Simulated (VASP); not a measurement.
# PbS in VASP: further runs

PbS is run at these levels: PBE; tasks: single point.

All numbers are computed with VASP 6.6.1; they aren't measurements. Logs are shortened: lines on timing, memory, paths and dates and some standing lists are left out, and cuts for length are marked.

**1. The cell of the first run**

The typed cell holds 4 atoms: a = 5.956 Å, b = 4.198 Å, c = 4.198 Å, α = 90.00°, β = 90.00°, γ = 90.00°.

**2. Single point, PBE**

File INCAR:

```
SYSTEM = PbS
ALGO = Normal ; EDIFF = 1E-6
ENCUT = 500 ; GGA = PE
GGA_COMPAT = .FALSE. ; ISIF = 2
ISMEAR = -1 ; LASPH = .TRUE.
LCHARG = .FALSE. ; LREAL = .FALSE.
LWAVE = .FALSE. ; NBANDS = 28
NELM = 120 ; PREC = Accurate
SIGMA = 0.2
```

File KPOINTS:

```
k-points
0
G
  4 4 4
  0 0 0
```

File POSCAR:

```
PbS
1.0
    5.9555923527      0.0000000000      0.0000000000
    0.0000000000      2.9685439711      2.9685439985
    0.0000000000     -2.9685439711      2.9685439985
Pb S
2 2
Direct
    0.7498944807      0.2605185143      0.7605185143
    0.2501055193      0.7605185143      0.2605185143
    0.7496621079      0.7604814857      0.2604814857
    0.2503378921      0.2604814857      0.7604814857
```

Potentials or basis: VASP PAW PBE potentials, release 64 (Pb_d, S).

The run is started by

```
> cat potpaw_PBE.64/Pb_d/POTCAR potpaw_PBE.64/S/POTCAR > POTCAR
> mpirun -np 1 vasp_std > vasp.out
```

OUTCAR:

```text
SYSTEM = PbS
   EDIFF = 1E-6
   ENCUT = 500
   GGA = PE
   ISIF = 2
   ISMEAR = -1
   LASPH = .TRUE.
   LREAL = .FALSE.
   NELM = 120
   PREC = Accurate

 ion  position               nearest neighbor table
   1  0.750  0.261  0.761-   3 2.97   3 2.97   3 2.97   3 2.97   4 2.98   4 2.98
   2  0.250  0.761  0.261-   4 2.97   4 2.97   4 2.97   4 2.97   3 2.98   3 2.98
   3  0.750  0.760  0.260-   1 2.97   1 2.97   1 2.97   1 2.97   2 2.98   2 2.98
   4  0.250  0.260  0.760-   2 2.97   2 2.97   2 2.97   2 2.97   1 2.98   1 2.98

  LATTYP: Found a simple tetragonal cell.
 ALAT       =     4.1981551638
 C/A-ratio  =     1.4186213040

  Lattice vectors:

 A1 = (   0.0000000000,   2.9685439711,   2.9685439985)
 A2 = (   0.0000000000,  -2.9685439711,   2.9685439985)
 A3 = (   5.9555923527,   0.0000000000,   0.0000000000)

Analysis of symmetry for initial positions (statically):
=====================================================================
 Subroutine PRICEL returns:
 Original cell was already a primitive cell.

 Routine SETGRP: Setting up the symmetry group for a
 simple tetragonal supercell.

 Subroutine GETGRP returns: Found  4 space group operations
 (whereof  2 operations were pure point group operations)
 out of a pool of 16 trial point group operations.

The static configuration has the point symmetry C_2 .
 The point group associated with its full space group is C_2v.

Analysis of symmetry for dynamics (positions and initial velocities):
=====================================================================
 Subroutine PRICEL returns:
 Original cell was already a primitive cell.

 Routine SETGRP: Setting up the symmetry group for a
 simple tetragonal supercell.

 Subroutine GETGRP returns: Found  4 space group operations
 (whereof  2 operations were pure point group operations)
 out of a pool of 16 trial point group operations.

The dynamic configuration has the point symmetry C_2 .
 The point group associated with its full space group is C_2v.

 Subroutine INISYM returns: Found  4 space group operations
 (whereof  2 operations are pure point group operations),
 and found     1 'primitive' translations

----------------------------------------------------------------------------------------

                                     Primitive cell

  volume of cell :     104.9644

  direct lattice vectors                    reciprocal lattice vectors
     5.955592353  0.000000000  0.000000000     0.167909410  0.000000000  0.000000000
[... 85 lines left out ...]
   NELM   =    120;   NELMIN=  2; NELMDL= -5     # of ELM steps
   EDIFF  = 0.1E-05   stopping-criterion for ELM
   LREAL  =      F    real-space projection
   EDIFFG = 0.1E-04   stopping-criterion for IOM
   NSW    =      0    number of steps for IOM
   IBRION =     -1    ionic relax: 0-MD 1-quasi-New 2-CG
   NFREE  =      0    steps in history (QN), initial steepest desc. (CG)
   ISIF   =      2    stress and relaxation
   ISYM   =      2    0-nonsym 1-usesym 2-fastsym
   POTIM  = 0.5000    time-step for ionic-motion
   TEBEG  =    0.0;   TEEND  =   0.0 temperature during run
   PSTRESS=    0.0 pullay stress
   NELECT =      40.0000    total number of electrons
   NUPDOWN=      -1.0000    fix difference up-down
   EMIN   =  10.00;   EMAX   =-10.00  energy-range for DOS
   EFERMI =   0.00;   METHOD = LEGACY
   ISMEAR =    -1;   SIGMA  =   0.20  broadening in eV -4-tet -1-fermi 0-gaus
   EFERMI_NEDOS =   21; number of points for ismear=-14 and -15
   IALGO  =     38    algorithm
   IMIX   =      4    mixing-type and parameters
     AMIX     =   0.40;   BMIX     =  1.00
     AMIX_MAG =   1.60;   BMIX_MAG =  1.00
  volume/ion in A,a.u.               =      26.24       177.08
  Fermi-wavevector in a.u.,A,eV,Ry     =   1.186900  2.242916 19.166962  1.408732
  Thomas-Fermi vector in A             =   2.323063
   LORBIT       =      0    0 simple, 1 ext, 2 COOP (PROOUT), +10 PAW based schemes
   GGA     = PE    functional components
   LHFCALC =     F    Hartree Fock is set to
   AEXX    =    0.0000 exact exchange contribution
   IVDW    =     0    specifies the selected vdW correction
   LEPSILON=     F    determine dielectric tensor
   LRPA    =     F    only Hartree local field effects (RPA)
 non-spin polarized calculation
  energy-cutoff  :      500.00
  volume of cell :      104.96
 maximum number of plane-waves:      2701
 NGX is ok and might be reduce to    48

 number of electron      40.0000001 magnetization

 Free energy of the ion-electron system (eV)
  ---------------------------------------------------
  ext. energy  EPLUGINS =         0.00000000
  ---------------------------------------------------
  free energy    TOTEN  =       -17.50559752 eV

  energy without entropy =      -17.45747251  energy(sigma->0) =      -17.48153502

 E-fermi :   5.9415     XC(G=0):  -9.6594

 val. band max:        5.7293378125   @ k =   0.5000   0.5000   0.0000
 cond. band min:       6.1187553054   @ k =   0.5000   0.5000   0.0000
 fundamental gap:      0.3894174928
 Fermi energy:         5.9415451301

 k-point     1 :       0.0000    0.0000    0.0000
  band No.  band energies     occupation
      1     -11.2063      2.00000
      2     -11.0957      2.00000
      3     -11.0725      2.00000
      4     -11.0725      2.00000
      5     -11.0711      2.00000
      6     -11.0572      2.00000
[... 640 lines left out ...]
     27      13.8786      0.00000
     28      13.8914      0.00000

------------------------ aborting loop because EDIFF is reached ----------------------------------------

  FORCE on cell =-STRESS in cart. coord.  units (eV):
  Direction    XX          YY          ZZ          XY          YZ          ZX
  --------------------------------------------------------------------------------------
  -------------------------------------------------------------------------------------
  Total        0.9448140      1.2233959      1.2236716      0.0000000      0.0000000      0.0000000
  in kB       14.4216501     18.6739277     18.6781358      0.0000000      0.0000000      0.0000000
  external PRESSURE =      17.2579045 kB  Pullay stress =       0.0000000 kB

 VOLUME and BASIS-vectors are now :
 -----------------------------------------------------------------------------
  energy-cutoff  :      500.00
  volume of cell :      104.96
      direct lattice vectors                 reciprocal lattice vectors
     5.955592353  0.000000000  0.000000000     0.167909410  0.000000000  0.000000000
     0.000000000  2.968543971  2.968543998     0.000000000  0.168432742  0.168432740
     0.000000000 -2.968543971  2.968543998     0.000000000 -0.168432742  0.168432740

 POSITION                                       TOTAL-FORCE (eV/Angst)
 -----------------------------------------------------------------------------------
      4.46607     -1.48427      3.03099         0.000951      0.000000     -0.000187
      1.48953      1.48427      3.03099        -0.000951      0.000000     -0.000187
      4.46468      1.48427      3.03077         0.001816      0.000000      0.000187
      1.49091     -1.48427      3.03077        -0.001816      0.000000      0.000187
 -----------------------------------------------------------------------------------
    total drift:                                0.000000      0.000001      0.000014

  FREE ENERGIE OF THE ION-ELECTRON SYSTEM (eV)
  ---------------------------------------------------
  free  energy   TOTEN  =       -17.5055975206 eV

  energy  without entropy=      -17.4574725150  energy(sigma->0) =      -17.48153502
```

OSZICAR:

```text
N       E                     dE             d eps       ncg     rms          rms(c)
DAV:   1     0.420587412578E+03    0.42059E+03   -0.18510E+04  1176   0.149E+03
DAV:   2     0.295797994897E+02   -0.39101E+03   -0.37915E+03  1204   0.401E+02
DAV:   3    -0.162734937435E+02   -0.45853E+02   -0.44685E+02  1508   0.155E+02
DAV:   4    -0.183891928869E+02   -0.21157E+01   -0.21072E+01  1388   0.350E+01
DAV:   5    -0.184729969923E+02   -0.83804E-01   -0.83792E-01  1580   0.722E+00    0.649E+00
DAV:   6    -0.174878448189E+02    0.98515E+00   -0.23693E+00  1624   0.958E+00    0.431E+00
DAV:   7    -0.175002293031E+02   -0.12384E-01   -0.39905E-01  1292   0.261E+00    0.276E+00
DAV:   8    -0.175106298034E+02   -0.10401E-01   -0.62779E-02  1464   0.213E+00    0.113E+00
DAV:   9    -0.175050806604E+02    0.55491E-02   -0.16367E-02  1628   0.106E+00    0.157E-01
DAV:  10    -0.175055735806E+02   -0.49292E-03   -0.18760E-03  1456   0.181E-01    0.854E-02
DAV:  11    -0.175055985509E+02   -0.24970E-04   -0.91361E-05  1388   0.758E-02    0.324E-02
DAV:  12    -0.175055980000E+02    0.55093E-06   -0.11068E-05  1488   0.267E-02    0.334E-03
DAV:  13    -0.175055975206E+02    0.47946E-06   -0.16786E-06   944   0.846E-03
   1 F= -.17505598E+02 E0= -.17481535E+02  d E =-.481250E-01
```

stdout:

```text
POSCAR found type information on POSCAR PbS
 POSCAR found :  2 types and       4 ions
 scaLAPACK will be used
 LDA part: xc-table for (Slater+PW92), standard interpolation
 POSCAR, INCAR and KPOINTS ok, starting setup
 FFT: planning ... GRIDC
 FFT: planning ... GRID_SOFT
 FFT: planning ... GRID
 WAVECAR not read
 entering main loop
```

Wall time 91 s (1 thread of Intel Xeon 8481C, shared host); peak memory 0.23 GiB.

Results:

```yaml
Free_energy: -17.5056 eV
Pressure: 1.7 GPa
Band_gap_on_the_k_mesh: 0.39 eV
```

Levels at points of the mesh, in eV from the valence-band top:
```tsv
k point	band 17	band 18	band 19	band 20	band 21	band 22	band 23	band 24
(0.00, 0.00, 0.00)	-3.39	-2.15	-2.15	-2.12	3.90	5.16	5.23	5.23
(0.50, 0.00, 0.00)	-2.79	-2.79	-1.73	-1.71	2.43	2.45	4.78	4.78
(0.00, 0.50, 0.00)	-1.87	-1.87	-0.77	-0.77	1.45	1.45	2.46	2.46
(0.50, 0.50, 0.00)	-1.75	-1.75	0.00	0.00	0.39	0.39	1.98	1.98
(0.00, 0.50, 0.50)	-3.41	-3.41	-3.38	-3.38	3.89	3.89	5.57	5.57
(0.50, 0.50, 0.50)	-4.38	-4.38	-1.03	-1.03	2.20	2.20	4.68	4.68
```

Caveat: spin-orbit coupling is left out, which moves the levels of the heavy elements. A k mesh can miss the band edges.

**3. Single point, PBE**

File INCAR:

```
ALGO = Normal
EDIFF = 1E-6
ENCUT = 500
GGA = PE
GGA_COMPAT = False
ISIF = 2
ISMEAR = 1
LASPH = True
LCHARG = False
LREAL = False
LWAVE = False
NBANDS = 28
NELM = 120
PREC = Accurate
SIGMA = 0.2
```

File KPOINTS:

```
k-points
0
Gamma
  4 4 4
```

POSCAR is that of step 2.

Potentials or basis: VASP PAW PBE potentials, release 64 (Pb_d, S).

The run is started by

```
> cat potpaw_PBE.64/Pb_d/POTCAR potpaw_PBE.64/S/POTCAR > POTCAR
> mpirun -np 1 vasp_std > vasp.out
```

OUTCAR:

```text
EDIFF = 1E-6
   ENCUT = 500
   GGA = PE
   ISIF = 2
   ISMEAR = 1
   LASPH = True
   LREAL = False
   NELM = 120
   PREC = Accurate

 ion  position               nearest neighbor table
   1  0.750  0.261  0.761-   3 2.97   3 2.97   3 2.97   3 2.97   4 2.98   4 2.98
   2  0.250  0.761  0.261-   4 2.97   4 2.97   4 2.97   4 2.97   3 2.98   3 2.98
   3  0.750  0.760  0.260-   1 2.97   1 2.97   1 2.97   1 2.97   2 2.98   2 2.98
   4  0.250  0.260  0.760-   2 2.97   2 2.97   2 2.97   2 2.97   1 2.98   1 2.98

  LATTYP: Found a simple tetragonal cell.
 ALAT       =     4.1981551638
 C/A-ratio  =     1.4186213040

  Lattice vectors:

 A1 = (   0.0000000000,   2.9685439711,   2.9685439985)
 A2 = (   0.0000000000,  -2.9685439711,   2.9685439985)
 A3 = (   5.9555923527,   0.0000000000,   0.0000000000)

Analysis of symmetry for initial positions (statically):
=====================================================================
 Subroutine PRICEL returns:
 Original cell was already a primitive cell.

[... 168 lines left out ...]
  free energy    TOTEN  =       -17.48474011 eV

  energy without entropy =      -17.48709708  energy(sigma->0) =      -17.48552577

 E-fermi :   5.9332     XC(G=0):  -9.6538

 val. band max:        5.7415259584   @ k =   0.5000   0.5000   0.0000
 cond. band min:       6.1249336384   @ k =   0.5000   0.5000   0.0000
 fundamental gap:      0.3834076800
 Fermi energy:         5.9332285090

 k-point     1 :       0.0000    0.0000    0.0000
  band No.  band energies     occupation
      1     -11.2022      2.00000
      2     -11.0927      2.00000
      3     -11.0694      2.00000
      4     -11.0694      2.00000
      5     -11.0681      2.00000
      6     -11.0535      2.00000
[... 640 lines left out ...]
     27      13.8844      0.00000
     28      13.8970      0.00000

------------------------ aborting loop because EDIFF is reached ----------------------------------------

  FORCE on cell =-STRESS in cart. coord.  units (eV):
  Direction    XX          YY          ZZ          XY          YZ          ZX
  --------------------------------------------------------------------------------------
  -------------------------------------------------------------------------------------
  Total        1.0636952      1.3799068      1.3803297      0.0000000      0.0000000      0.0000000
  in kB       16.2362538     21.0629117     21.0693672      0.0000000      0.0000000      0.0000000
  external PRESSURE =      19.4561776 kB  Pullay stress =       0.0000000 kB

 VOLUME and BASIS-vectors are now :
 -----------------------------------------------------------------------------
  energy-cutoff  :      500.00
  volume of cell :      104.96
      direct lattice vectors                 reciprocal lattice vectors
     5.955592353  0.000000000  0.000000000     0.167909410  0.000000000  0.000000000
     0.000000000  2.968543971  2.968543998     0.000000000  0.168432742  0.168432740
     0.000000000 -2.968543971  2.968543998     0.000000000 -0.168432742  0.168432740

 POSITION                                       TOTAL-FORCE (eV/Angst)
 -----------------------------------------------------------------------------------
      4.46607     -1.48427      3.03099         0.000261      0.000000     -0.000085
      1.48953      1.48427      3.03099        -0.000261      0.000000     -0.000085
      4.46468      1.48427      3.03077        -0.001154      0.000000      0.000085
      1.49091     -1.48427      3.03077         0.001154      0.000000      0.000085
 -----------------------------------------------------------------------------------
    total drift:                                0.000000      0.000001      0.000030

  FREE ENERGIE OF THE ION-ELECTRON SYSTEM (eV)
  ---------------------------------------------------
  free  energy   TOTEN  =       -17.4847401112 eV

  energy  without entropy=      -17.4870970762  energy(sigma->0) =      -17.48552577
```

stdout:

```text
POSCAR found type information on POSCAR PbS
 POSCAR found :  2 types and       4 ions
 scaLAPACK will be used
 LDA part: xc-table for (Slater+PW92), standard interpolation
 POSCAR, INCAR and KPOINTS ok, starting setup
 FFT: planning ... GRIDC
 FFT: planning ... GRID_SOFT
 FFT: planning ... GRID
 WAVECAR not read
 entering main loop
```

It took 42 s on 1 thread of Intel Xeon 8481C, shared host; peak memory 0.23 GiB.

What came out:

- Free energy: -17.4847 eV
- Pressure: 1.9 GPa
- Band gap on the k mesh: 0.38 eV

Stress tensor (GPa, compression positive):
```
1.62 0.00 0.00
0.00 2.11 0.00
0.00 0.00 2.11
```

Levels at points of the mesh, in eV from the valence-band top:
```
           k point  band 17  band 18  band 19  band 20  band 21  band 22  band 23  band 24
(0.00, 0.00, 0.00)    -3.39    -2.15    -2.15    -2.12     3.90     5.15     5.22     5.22
(0.50, 0.00, 0.00)    -2.79    -2.79    -1.73    -1.72     2.42     2.45     4.77     4.78
(0.00, 0.50, 0.00)    -1.86    -1.86    -0.77    -0.77     1.44     1.44     2.45     2.45
(0.50, 0.50, 0.00)    -1.75    -1.75     0.00     0.00     0.38     0.38     1.97     1.97
(0.00, 0.50, 0.50)    -3.42    -3.42    -3.38    -3.38     3.89     3.89     5.57     5.57
(0.50, 0.50, 0.50)    -4.38    -4.38    -1.02    -1.02     2.19     2.19     4.68     4.68
```

Caveat: spin-orbit coupling is left out, which moves the levels of the heavy elements.

**4. Single point, PBE**

File INCAR:

```
PREC = Accurate
ENCUT = 500
EDIFF = 1E-6
ISMEAR = 0
SIGMA = 0.01
LREAL = False
LASPH = True
NELM = 120
ALGO = Normal
ISIF = 2
LWAVE = False
LCHARG = False
GGA = PE
NBANDS = 28
GGA_COMPAT = False
```

File KPOINTS:

```
Automatic mesh
0
Gamma
  4 4 4
```

POSCAR is that of step 3.

The run is started by

```
> cat potpaw_PBE.64/Pb_d/POTCAR potpaw_PBE.64/S/POTCAR > POTCAR
> mpirun -np 1 vasp_std > vasp.out
```

It took 56 s on 1 thread of Intel Xeon (Emerald Rapids), shared host; peak memory 0.23 GiB.

It converged, with:

```yaml
Free_energy: -17.4861 eV
Pressure: 1.9 GPa
Band_gap_on_the_k_mesh: 0.38 eV
```

Stress tensor (GPa, compression positive):
```
1.60 0.00 0.00
0.00 2.08 0.00
0.00 0.00 2.08
```

Levels at points of the mesh, in eV from the valence-band top:
```csv
k point,band 18,band 19,band 20,band 21,band 22,band 23
"(0.00, 0.00, 0.00)",-2.15,-2.15,-2.12,3.90,5.15,5.22
"(0.50, 0.00, 0.00)",-2.79,-1.73,-1.72,2.42,2.45,4.77
"(0.00, 0.50, 0.00)",-1.86,-0.77,-0.77,1.44,1.44,2.45
"(0.50, 0.50, 0.00)",-1.75,0.00,0.00,0.38,0.38,1.97
"(0.00, 0.50, 0.50)",-3.42,-3.38,-3.38,3.89,3.89,5.57
"(0.50, 0.50, 0.50)",-4.38,-1.02,-1.02,2.19,2.19,4.68
```

Caveat: spin-orbit coupling is left out, which moves the levels of the heavy elements. A k mesh can miss the band edges.

**5. Summary**

```csv
smearing,gap on the mesh (eV),pressure (GPa)
fermi-dirac 0.2 eV,0.39,1.7
methfessel-paxton 0.2 eV,0.38,1.9
gaussian 0.01 eV,0.38,1.9
```

Alike in all rows: task single point; level PBE; potentials or basis VASP PAW PBE potentials, release 64 (Pb_d, S); no spin polarisation; cell as given; k mesh 4 × 4 × 4; cutoff (eV) 500.

Caveats: spin-orbit coupling is left out, which moves the levels of the heavy elements.

Absolute energies hang on the potentials; compare differences alone.
